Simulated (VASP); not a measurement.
# HgH2 (P-1) in VASP: single point with PBEsol

Aim: the single point of HgH2 with PBEsol.

Program: VASP 6.6.1. These are calculated values, not measurements. Logs are shortened: lines on timing, memory, paths and dates and some standing lists are left out, and cuts for length are marked.

### 1 The cell of the first run

The typed cell holds 6 atoms: a = 6.095 Å, b = 7.549 Å, c = 7.102 Å, α = 151.06°, β = 148.77°, γ = 43.25°.

### 2 Single point, PBEsol

INCAR reads:

```
PREC     = Accurate       # precision mode
ENCUT    = 520            # plane-wave cutoff, eV
EDIFF    = 1E-6           # SCF threshold, eV
ISMEAR   = -1             # smearing method
SIGMA    = 0.05           # smearing width, eV
LREAL    = False          # projectors in reciprocal space
LASPH    = True           # aspherical terms in the spheres
NELM     = 80             # most SCF steps
ALGO     = Normal         # electronic algorithm
ISIF     = 2              # what is computed and relaxed
LWAVE    = False          # write WAVECAR
LCHARG   = False          # write CHGCAR
GGA      = PS             # functional
NBANDS   = 23             # bands
```

KPOINTS reads:

```
regular mesh
0
Gamma
  6 6 6
```

POSCAR reads:

```
HgH2
1.0
   -1.3931349908      0.9351417858      5.8593307387
    2.2580306022     -2.6838185930      6.6844937043
    1.4177025507      2.7058682410     -6.4111774420
Hg H
2 4
Direct
    0.6350131056      0.1410020750      0.2757847657
    0.1308733854      0.0876494097      0.2212082244
    0.6419421134      0.0893785220      0.7228704222
    0.6475636327      0.6431766001     -0.2221121275
    0.1239359011      0.1392682113     -0.2258831802
    1.1183363823      0.5854731879      0.7191233454
```

Potentials or basis: VASP PAW PBE potentials, release 64 (Hg, H).

Command:

```console
> cat potpaw_PBE.64/Hg/POTCAR potpaw_PBE.64/H/POTCAR > POTCAR
> mpirun -np 1 vasp_std > vasp.out
```

OUTCAR:

```text
PREC = Accurate
   ENCUT = 520
   EDIFF = 1E-6
   ISMEAR = -1
   LREAL = False
   LASPH = True
   NELM = 80
   ISIF = 2
   GGA = PS

 ion  position               nearest neighbor table
   1  0.635  0.141  0.276-   4 1.84   5 1.84   5 1.84   4 1.85   2 3.04   2 3.07
   2  0.131  0.088  0.221-   6 1.84   3 1.84   3 1.84   6 1.85   1 3.04   1 3.07
   3  0.642  0.089  0.723-   2 1.84   2 1.84
   4  0.648  0.643  0.778-   1 1.84   1 1.85
   5  0.124  0.139  0.774-   1 1.84   1 1.84
   6  0.118  0.585  0.719-   2 1.84   2 1.85

  LATTYP: Found a triclinic cell.
 ALAT       =     6.6133069677
 B/A-ratio  =     0.5573530151
 C/A-ratio  =     0.5568582615
 COS(alpha) =     0.0014555694
 COS(beta)  =     0.0064439602
 COS(gamma) =     0.4138233123

  Lattice vectors:

 A1 = (   2.2825981621,   0.9571914338,   6.1326470010)
 A2 = (   3.6757331529,   0.0220496480,   0.2733162623)
 A3 = (   0.0245675599,   3.6410100268,  -0.5518467033)

Analysis of symmetry for initial positions (statically):
=====================================================================
 Subroutine PRICEL returns:
 Original cell was already a primitive cell.

 Routine SETGRP: Setting up the symmetry group for a
 triclinic supercell.

 Subroutine GETGRP returns: Found  1 space group operations
 (whereof  1 operations were pure point group operations)
 out of a pool of  2 trial point group operations.

The static configuration has the point symmetry C_1 .

Analysis of symmetry for dynamics (positions and initial velocities):
=====================================================================
 Subroutine PRICEL returns:
 Original cell was already a primitive cell.

 Routine SETGRP: Setting up the symmetry group for a
 triclinic supercell.

 Subroutine GETGRP returns: Found  1 space group operations
 (whereof  1 operations were pure point group operations)
 out of a pool of  2 trial point group operations.

The dynamic configuration has the point symmetry C_1 .

 Subroutine INISYM returns: Found  1 space group operations
 (whereof  1 operations are pure point group operations),
 and found     1 'primitive' translations

----------------------------------------------------------------------------------------

                                     Primitive cell
[... 98 lines left out ...]
   NELM   =     80;   NELMIN=  2; NELMDL= -5     # of ELM steps
   EDIFF  = 0.1E-05   stopping-criterion for ELM
   LREAL  =      F    real-space projection
   EDIFFG = 0.1E-04   stopping-criterion for IOM
   NSW    =      0    number of steps for IOM
   IBRION =     -1    ionic relax: 0-MD 1-quasi-New 2-CG
   NFREE  =      0    steps in history (QN), initial steepest desc. (CG)
   ISIF   =      2    stress and relaxation
   ISYM   =      2    0-nonsym 1-usesym 2-fastsym
   POTIM  = 0.5000    time-step for ionic-motion
   TEBEG  =    0.0;   TEEND  =   0.0 temperature during run
   PSTRESS=    0.0 pullay stress
   NELECT =      28.0000    total number of electrons
   NUPDOWN=      -1.0000    fix difference up-down
   EMIN   =  10.00;   EMAX   =-10.00  energy-range for DOS
   EFERMI =   0.00;   METHOD = LEGACY
   ISMEAR =    -1;   SIGMA  =   0.05  broadening in eV -4-tet -1-fermi 0-gaus
   EFERMI_NEDOS =   21; number of points for ismear=-14 and -15
   IALGO  =     38    algorithm
   IMIX   =      4    mixing-type and parameters
     AMIX     =   0.40;   BMIX     =  1.00
     AMIX_MAG =   1.60;   BMIX_MAG =  1.00
  volume/ion in A,a.u.               =      13.62        91.91
  Fermi-wavevector in a.u.,A,eV,Ry     =   1.145556  2.164787 17.854907  1.312299
  Thomas-Fermi vector in A             =   2.282244
   LORBIT       =      0    0 simple, 1 ext, 2 COOP (PROOUT), +10 PAW based schemes
   GGA     = PS    functional components
   LHFCALC =     F    Hartree Fock is set to
   AEXX    =    0.0000 exact exchange contribution
   IVDW    =     0    specifies the selected vdW correction
   LEPSILON=     F    determine dielectric tensor
   LRPA    =     F    only Hartree local field effects (RPA)
 non-spin polarized calculation
  energy-cutoff  :      520.00
  volume of cell :       81.72
 maximum number of plane-waves:      2218
 NGX is ok and might be reduce to    48
   NGX = 23   NGY = 27   NGZ = 27

 number of electron      28.0000000 magnetization

 Free energy of the ion-electron system (eV)
  ---------------------------------------------------
  ext. energy  EPLUGINS =         0.00000000
  ---------------------------------------------------
  free energy    TOTEN  =       -11.95870471 eV

  energy without entropy =      -11.95260408  energy(sigma->0) =      -11.95565439

 E-fermi :   0.7980     XC(G=0):  -9.0819

 val. band max:        0.7965115837   @ k =  -0.3333  -0.3333   0.1667
 cond. band min:       0.8083630815   @ k =  -0.0000  -0.3333   0.1667
 fundamental gap:      0.0118514979
 Fermi energy:         0.7979984073

 k-point     1 :       0.0000    0.0000    0.0000
  band No.  band energies     occupation
      1      -9.2090      2.00000
      2      -8.9223      2.00000
      3      -8.7418      2.00000
      4      -8.6087      2.00000
      5      -7.5866      2.00000
      6      -6.8550      2.00000
[... 613 lines left out ...]
     22      10.4288      0.00000
     23      11.7349      0.00000

 [... further k-points ...]

------------------------ aborting loop because EDIFF is reached ----------------------------------------

  FORCE on cell =-STRESS in cart. coord.  units (eV):
  Direction    XX          YY          ZZ          XY          YZ          ZX
  --------------------------------------------------------------------------------------
  -------------------------------------------------------------------------------------
  Total        0.2557669      0.2407582      0.0536976     -0.0007666     -0.0367790      0.0011506
  in kB        5.0144290      4.7201752      1.0527654     -0.0150304     -0.7210694      0.0225589
  external PRESSURE =       3.5957899 kB  Pullay stress =       0.0000000 kB

 VOLUME and BASIS-vectors are now :
 -----------------------------------------------------------------------------
  energy-cutoff  :      520.00
  volume of cell :       81.72
      direct lattice vectors                 reciprocal lattice vectors
    -1.393134991  0.935141786  5.859330739    -0.010779632  0.293110312  0.121324917
     2.258030602 -2.683818593  6.684493704     0.267372465  0.007646110  0.062351104
     1.417702551  2.705868241 -6.411177442     0.268919110  0.275852704  0.019913406

 POSITION                                       TOTAL-FORCE (eV/Angst)
 -----------------------------------------------------------------------------------
     -0.17529      0.96164      2.89517         0.000760     -0.000049      0.001700
      0.32920      0.48571     -0.06548        -0.000761      0.000052     -0.001811
      0.33232      2.31642     -0.27565        -0.000661      0.000510      0.004600
      1.65298      0.98426      3.10642         0.000690      0.000542      0.005239
      1.23928      1.83679     -3.30588         0.000672     -0.000411     -0.004579
      2.17666      0.48521     -0.00346        -0.000699     -0.000645     -0.005149
 -----------------------------------------------------------------------------------
    total drift:                                0.000000      0.000007      0.000031

  FREE ENERGIE OF THE ION-ELECTRON SYSTEM (eV)
  ---------------------------------------------------
  free  energy   TOTEN  =       -11.9587047071 eV

  energy  without entropy=      -11.9526040791  energy(sigma->0) =      -11.95565439
```

stdout:

```text
POSCAR found type information on POSCAR HgH
 POSCAR found :  2 types and       6 ions
 scaLAPACK will be used
 -----------------------------------------------------------------------------
|                                                                             |
|                                                                             |
|     You enforced a specific xc type in the INCAR file but a different       |
|     I HOPE YOU KNOW WHAT YOU ARE DOING!                                     |
|                                                                             |
 -----------------------------------------------------------------------------

 LDA part: xc-table for (Slater+PW92), standard interpolation
 POSCAR, INCAR and KPOINTS ok, starting setup
 FFT: planning ... GRIDC
 FFT: planning ... GRID_SOFT
 FFT: planning ... GRID
 WAVECAR not read
 entering main loop
```

Run time: 12 min. Hardware: 1 thread of Oxide Virtual Turin-like, shared host; peak memory 0.42 GiB.

Results:

```
Free energy            : -11.9587 eV
Pressure               : 0.4 GPa
Largest force          : 0.005 eV/Å
Band gap on the k mesh : zero (bands 14 and 15 overlap by 6.70 eV)
```

Forces in eV/Å, atoms in the order of the input:
```
Hg   0.001  0.000  0.002
Hg  -0.001  0.000 -0.002
H   -0.001  0.001  0.005
H    0.001  0.001  0.005
H    0.001  0.000 -0.005
H   -0.001 -0.001 -0.005
```

Stress tensor (GPa, compression positive):
```
 0.50  0.00  0.00
 0.00  0.47 -0.07
 0.00 -0.07  0.11
```

Caveat: the PAW data sets were made with another functional, which shifts forces and pressure a little; spin-orbit coupling is left out, which moves the levels of the heavy elements.
